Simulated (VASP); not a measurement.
Wanted: the native input for a VASP 6.6.1 run.

| Quantity | Value |
| --- | --- |
| Task | single point |
| Functional | LDA |
| Potentials or basis | VASP PAW LDA potentials, release 64 (Ca_sv, Br) |
| Cutoff | 500 eV |
| k mesh | 6 × 6 × 4 |
| Occupations | gaussian, width 0.1 eV |
| Spin | no spin polarisation |
| Dipole correction | no |
| Further INCAR settings | ALGO = Normal; EDIFF = 1e-06; NBANDS = 16 |

The structure of CaBr lies in POSCAR:

```
CaBr
1.0
    3.9170223818      0.0000000000      0.0000000000
   -1.9585111909      3.3922408898      0.0000000000
    0.0000000000      0.0000000000      4.3410340000
Ca Br
1 1
Direct
    0.0000000000      0.0000000000      0.0000000000
    0.3333333333      0.6666666667      0.5000000000
```

These files were run (other wordings do the same):

INCAR

```
SYSTEM = CaBr
  ALGO = Normal
  EDIFF = 1E-6
  ENCUT = 500
  GGA_COMPAT = .FALSE.
  ISIF = 2
  ISMEAR = 0
  LASPH = .TRUE.
  LCHARG = .FALSE.
  LREAL = .FALSE.
  LWAVE = .FALSE.
  NBANDS = 16
  NELM = 120
  PREC = Accurate
  SIGMA = 0.1
```

KPOINTS

```
k-points
0
G
  6 6 4
  0 0 0
```

Potentials or basis: VASP PAW LDA potentials, release 64 (Ca_sv, Br).

Command:

```console
$ cat potpaw_LDA.64/Ca_sv/POTCAR potpaw_LDA.64/Br/POTCAR > POTCAR
$ mpirun -np 1 vasp_std > vasp.out
```

Results of the run:

* Pressure: -3.0 GPa
* Band gap on the k mesh: zero (an odd number of electrons rules out a gap without spin polarisation)

Caveat: the k points lie up to 0.36 Å⁻¹ apart, too coarse for converged energies and pressures of a metal; an odd number of electrons without spin polarisation forces a metal; a magnetic or distorted state may lie lower.

Run time: 26 s on 1 thread of Intel Xeon 8481C (shared host), peak memory 0.16 GiB.
